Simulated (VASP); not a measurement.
# AlCo (Fm-3m) in VASP: relaxation of cell and atoms with PBE

Aim: the relaxation of cell and atoms of AlCo with PBE.

Everything below comes from runs of VASP 6.6.1. Logs are shortened: lines on timing, memory, paths and dates and some standing lists are left out, and cuts for length are marked.

## (1) The cell of the first run

Symmetry: Fm-3m, No. 225, cubic system. Conventional cell: a = 4.788 Å, b = 4.788 Å, c = 4.788 Å, α = 90.00°, β = 90.00°, γ = 90.00°. Al (site symmetry m-3m) has 6 Co at 2.39 Å within 3.2 Å. Co (site symmetry m-3m) has 6 Al at 2.39 Å within 3.2 Å.

## (2) Relaxation of cell and atoms, PBE

INCAR reads:

```
SYSTEM = AlCo
PREC = Accurate
ENCUT = 600
EDIFF = 1E-6
ISMEAR = 0
SIGMA = 0.1
LREAL = .FALSE.
LASPH = .TRUE.
NELM = 100
ALGO = Normal
ISIF = 3
LWAVE = .FALSE.
LCHARG = .FALSE.
GGA = PE
IBRION = 2
NSW = 100
EDIFFG = -0.01
```

KPOINTS reads:

```
regular mesh
0
G
  20 20 20
  0 0 0
```

POSCAR reads:

```
AlCo
1.0
    0.0000000000      2.3940203037      2.3940203037
    2.3940203037      0.0000000000      2.3940203037
    2.3940203037      2.3940203037      0.0000000000
Al Co
1 1
Direct
    0.0000000000      0.0000000000      0.0000000000
    0.5000000000      0.5000000000      0.5000000000
```

Potentials or basis: VASP PAW PBE potentials, release 64 (Al, Co).

Launch:

```bash
$ cat potpaw_PBE.64/Al/POTCAR potpaw_PBE.64/Co/POTCAR > POTCAR
$ mpirun -np 1 vasp_std > vasp.out
```

OUTCAR:

```text
SYSTEM = AlCo
   PREC = Accurate
   ENCUT = 600
   EDIFF = 1E-6
   ISMEAR = 0
   LREAL = .FALSE.
   LASPH = .TRUE.
   NELM = 100
   ISIF = 3
   GGA = PE
   IBRION = 2
   NSW = 100
   EDIFFG = -0.01

 ion  position               nearest neighbor table
   1  0.000  0.000  0.000-   2 2.39   2 2.39   2 2.39   2 2.39   2 2.39   2 2.39
   2  0.500  0.500  0.500-   1 2.39   1 2.39   1 2.39   1 2.39   1 2.39   1 2.39

  LATTYP: Found a face centered cubic cell.
 ALAT       =     4.7880406074

  Lattice vectors:

 A1 = (   0.0000000000,   2.3940203037,   2.3940203037)
 A2 = (   2.3940203037,   0.0000000000,   2.3940203037)
 A3 = (   2.3940203037,   2.3940203037,   0.0000000000)

Analysis of symmetry for initial positions (statically):
=====================================================================
 Subroutine PRICEL returns:
 Original cell was already a primitive cell.

 Routine SETGRP: Setting up the symmetry group for a
 face centered cubic supercell.

 Subroutine GETGRP returns: Found 48 space group operations
 (whereof 48 operations were pure point group operations)
 out of a pool of 48 trial point group operations.

The static configuration has the point symmetry O_h .

Analysis of symmetry for dynamics (positions and initial velocities):
=====================================================================
 Subroutine PRICEL returns:
 Original cell was already a primitive cell.

 Routine SETGRP: Setting up the symmetry group for a
 face centered cubic supercell.

 Subroutine GETGRP returns: Found 48 space group operations
 (whereof 48 operations were pure point group operations)
 out of a pool of 48 trial point group operations.

The dynamic configuration has the point symmetry O_h .

 Subroutine INISYM returns: Found 48 space group operations
 (whereof 48 operations are pure point group operations),
 and found     1 'primitive' translations

----------------------------------------------------------------------------------------

                                     Primitive cell

  volume of cell :      27.4419

  direct lattice vectors                    reciprocal lattice vectors
     0.000000000  2.394020304  2.394020304    -0.208853701  0.208853701  0.208853701
     2.394020304  0.000000000  2.394020304     0.208853701 -0.208853701  0.208853701
     2.394020304  2.394020304  0.000000000     0.208853701  0.208853701 -0.208853701

  length of vectors
     3.385655982  3.385655982  3.385655982     0.361745221  0.361745221  0.361745221

  position of ions in fractional coordinates (direct lattice)
     0.000000000  0.000000000  0.000000000
     0.500000000  0.500000000  0.500000000

  ion indices of the primitive-cell ions
   primitive index   ion index
                 1           1
                 2           2

----------------------------------------------------------------------------------------

 KPOINTS: regular mesh

Automatic generation of k-mesh.
 Grid dimensions read from file:
 generate k-points for:   20   20   20

 Generating k-lattice:

  Cartesian coordinates                     Fractional coordinates (reciprocal lattice)
    -0.010442685  0.010442685  0.010442685     0.050000000  0.000000000  0.000000000
     0.010442685 -0.010442685  0.010442685     0.000000000  0.050000000  0.000000000
     0.010442685  0.010442685 -0.010442685     0.000000000  0.000000000  0.050000000

  Length of vectors
     0.018087261  0.018087261  0.018087261

  Shift w.r.t. Gamma in fractional coordinates (k-lattice)
     0.000000000  0.000000000  0.000000000

 Subroutine IBZKPT returns following result:
 ===========================================

 Found    256 irreducible k-points:

 Following reciprocal coordinates:
            Coordinates               Weight
  0.000000  0.000000  0.000000      1.000000
  0.050000  0.000000  0.000000      8.000000
  0.100000  0.000000  0.000000      8.000000
  0.150000  0.000000  0.000000      8.000000
  0.200000  0.000000  0.000000      8.000000
  0.250000  0.000000  0.000000      8.000000
[... 16 lines left out ...]
 -0.400000  0.050000  0.000000     24.000000
 -0.350000  0.050000  0.000000     24.000000
 [... further k-points ...]
   k-points           NKPTS =    256   k-points in BZ     NKDIM =    256   number of bands    NBANDS=     10
   number of dos      NEDOS =    301   number of ions     NIONS =      2
   total plane-waves  NPLWV =  21952
   dimension x,y,z NGX =    28 NGY =   28 NGZ =   28
   dimension x,y,z NGXF=    56 NGYF=   56 NGZF=   56
   ions per type =               1   1
   NGX,Y,Z   is equivalent  to a cutoff of  13.75, 13.75, 13.75 a.u.
   NGXF,Y,Z  is equivalent  to a cutoff of  27.50, 27.50, 27.50 a.u.
 SYSTEM =  AlCo
   PREC   = accura    normal or accurate (medium, high low for compatibility)
   ISTART =      0    job   : 0-new  1-cont  2-samecut
   ICHARG =      2    charge: 1-file 2-atom 10-const
   ISPIN  =      1    spin polarized calculation?
   LNONCOLLINEAR =      F non collinear calculations
   LSORBIT =      F    spin-orbit coupling
   LASPH  =      T    aspherical Exc in radial PAW
   ENCUT  =  600.0 eV  44.10 Ry    6.64 a.u.   6.76  6.76  6.76*2*pi/ulx,y,z
   NELM   =    100;   NELMIN=  2; NELMDL= -5     # of ELM steps
   EDIFF  = 0.1E-05   stopping-criterion for ELM
   LREAL  =      F    real-space projection
   EDIFFG = -.1E-01   stopping-criterion for IOM
   NSW    =    100    number of steps for IOM
   IBRION =      2    ionic relax: 0-MD 1-quasi-New 2-CG
   NFREE  =      1    steps in history (QN), initial steepest desc. (CG)
   ISIF   =      3    stress and relaxation
   ISYM   =      2    0-nonsym 1-usesym 2-fastsym
   POTIM  = 0.5000    time-step for ionic-motion
   TEBEG  =    0.0;   TEEND  =   0.0 temperature during run
   PSTRESS=    0.0 pullay stress
   NELECT =      12.0000    total number of electrons
   NUPDOWN=      -1.0000    fix difference up-down
   EMIN   =  10.00;   EMAX   =-10.00  energy-range for DOS
   EFERMI =   0.00;   METHOD = LEGACY
   ISMEAR =     0;   SIGMA  =   0.10  broadening in eV -4-tet -1-fermi 0-gaus
   EFERMI_NEDOS =   21; number of points for ismear=-14 and -15
   IALGO  =     38    algorithm
   IMIX   =      4    mixing-type and parameters
     AMIX     =   0.40;   BMIX     =  1.00
     AMIX_MAG =   1.60;   BMIX_MAG =  1.00
  volume/ion in A,a.u.               =      13.72        92.59
  Fermi-wavevector in a.u.,A,eV,Ry     =   1.242598  2.348170 21.008083  1.544051
  Thomas-Fermi vector in A             =   2.376946
   LORBIT       =      0    0 simple, 1 ext, 2 COOP (PROOUT), +10 PAW based schemes
   GGA     = PE    functional components
   LHFCALC =     F    Hartree Fock is set to
   AEXX    =    0.0000 exact exchange contribution
   IVDW    =     0    specifies the selected vdW correction
   LEPSILON=     F    determine dielectric tensor
   LRPA    =     F    only Hartree local field effects (RPA)
 conjugate gradient relaxation of ions
 non-spin polarized calculation
 Gauss-broadening in eV      SIGMA  =   0.10
  energy-cutoff  :      600.00
  volume of cell :       27.44
 maximum number of plane-waves:       941
   NGX = 13   NGY = 13   NGZ = 13

 number of electron      12.0000004 magnetization

 Free energy of the ion-electron system (eV)
  ---------------------------------------------------
  ext. energy  EPLUGINS =         0.00000000
  ---------------------------------------------------
  free energy    TOTEN  =       -10.33549306 eV

  energy without entropy =      -10.32813052  energy(sigma->0) =      -10.33181179

 E-fermi :   8.3053     XC(G=0): -11.3787

 val. band max:        8.3034138547   @ k =  -0.4500   0.3000   0.0000
 cond. band min:       8.3170021938   @ k =  -0.3500   0.4500   0.1500
 fundamental gap:      0.0135883390
 Fermi energy:         8.3053335407

 k-point     1 :       0.0000    0.0000    0.0000
  band No.  band energies     occupation
      1      -1.4499      2.00000
      2       6.8976      2.00000
      3       6.8976      2.00000
      4       6.8976      2.00000
      5       7.0403      2.00000
      6       7.0403      2.00000
      7      15.5870      0.00000
      8      15.5870      0.00000
      9      15.5870      0.00000
     10      19.4854      0.00000

 k-point     2 :       0.0500    0.0000    0.0000
  band No.  band energies     occupation
      1      -1.3997      2.00000
      2       6.8737      2.00000
      3       6.9072      2.00000
      4       6.9072      2.00000
      5       7.0321      2.00000
      6       7.0321      2.00000
      7      15.2281      0.00000
      8      15.5761      0.00000
      9      15.5761      0.00000
     10      19.0330      0.00000

 k-point     3 :       0.1000    0.0000    0.0000
  band No.  band energies     occupation
      1      -1.2494      2.00000
      2       6.8013      2.00000
      3       6.9106      2.00000
      4       6.9106      2.00000
      5       7.0337      2.00000
      6       7.0337      2.00000
      7      14.3357      0.00000
      8      15.5475      0.00000
      9      15.5475      0.00000
     10      18.6567      0.00000

 k-point     4 :       0.1500    0.0000    0.0000
  band No.  band energies     occupation
      1      -1.0002      2.00000
      2       6.6775      2.00000
      3       6.8608      2.00000
      4       6.8608      2.00000
      5       7.0946      2.00000
      6       7.0946      2.00000
      7      13.2156      0.00000
      8      15.5113      0.00000
      9      15.5113      0.00000
     10      18.3999      0.00000
[... 222 lines left out ...]
 k-point    22 :      -0.4500    0.0500    0.0000
  band No.  band energies     occupation
      1       2.6576      2.00000
      2       3.7130      2.00000
      3       6.3836      2.00000
      4       6.4111      2.00000
      5       7.7514      2.00000
      6       7.7848      2.00000
      7       8.5045      0.00485
      8      14.8065      0.00000
      9      15.4131      0.00000
     10      16.7580      0.00000

 k-point    23 :      -0.4000    0.0500    0.0000
  band No.  band energies     occupation
      1       1.8962      2.00000
      2       4.4813      2.00000
      3       6.4191      2.00000
      4       6.4359      2.00000
      5       7.6821      2.00000
      6       7.7448      2.00000
      7       8.7143      0.00000
      8      14.6154      0.00000
      9      15.7771      0.00000
     10      17.0224      0.00000

 k-point    24 :      -0.3500    0.0500    0.0000
  band No.  band energies     occupation
      1       1.1890      2.00000
      2       5.1665      2.00000
      3       6.4775      2.00000
      4       6.4859      2.00000
      5       7.5781      2.00000
      6       7.6626      2.00000
      7       9.1335      0.00000
      8      14.5063      0.00000
      9      16.1046      0.00000
     10      17.1669      0.00000

 [... further k-points ...]
[... 5 lines left out ...]
  --------------------------------------------------------------------------------------
  -------------------------------------------------------------------------------------
  Total       -0.0118794     -0.0118794     -0.0118794     -0.0000000     -0.0000000     -0.0000000
  in kB       -0.6935696     -0.6935696     -0.6935696     -0.0000000     -0.0000000     -0.0000000
  external PRESSURE =      -0.6935696 kB  Pullay stress =       0.0000000 kB

 VOLUME and BASIS-vectors are now :
 -----------------------------------------------------------------------------
  energy-cutoff  :      600.00
  volume of cell :       27.44
      direct lattice vectors                 reciprocal lattice vectors
     0.000000000  2.394020304  2.394020304    -0.208853701  0.208853701  0.208853701
     2.394020304  0.000000000  2.394020304     0.208853701 -0.208853701  0.208853701
     2.394020304  2.394020304  0.000000000     0.208853701  0.208853701 -0.208853701

 POSITION                                       TOTAL-FORCE (eV/Angst)
 -----------------------------------------------------------------------------------
      0.00000      0.00000      0.00000        -0.000000      0.000000      0.000000
      2.39402      2.39402      2.39402         0.000000     -0.000000     -0.000000
 -----------------------------------------------------------------------------------
    total drift:                                0.000000      0.000000      0.000000

  FREE ENERGIE OF THE ION-ELECTRON SYSTEM (eV)
  ---------------------------------------------------
  free  energy   TOTEN  =       -10.3354930575 eV

  energy  without entropy=      -10.3281305213  energy(sigma->0) =      -10.33181179

 reached required accuracy - stopping structural energy minimisation
```

Wall time 34 s (1 thread of Intel Xeon 6975P-C (Granite Rapids), shared host); peak memory 0.24 GiB.

What came out:

```yaml
Free_energy: -10.3355 eV
Pressure_after_relaxing: -0.1 GPa
Band_gap_on_the_k_mesh: zero (bands 6 and 7 overlap by 0.20 eV)
```

Final structure:
```
Al Co
1.0
     0.00000    2.39402    2.39402
     2.39402    0.00000    2.39402
     2.39402    2.39402    0.00000
Al Co
1 1
Direct
  0.00000 0.00000 0.00000
  0.50000 0.50000 0.50000
```

Levels at points of the mesh, in eV from the Fermi level:
```
           k point  band 3  band 4  band 5  band 6  band 7  band 8  band 9  band 10
(0.00, 0.00, 0.00)   -1.41   -1.41   -1.27   -1.27    7.28    7.28    7.28    11.18
(0.50, 0.00, 0.00)   -1.91   -1.91   -0.53   -0.53    0.17    7.22    7.22     8.72
(0.50, 0.50, 0.00)   -2.43   -0.88   -0.34   -0.34    0.68    2.07    2.07     6.64
```

Caveat: the relaxation stopped at its first step, so nothing moved; the run has no spin polarisation.
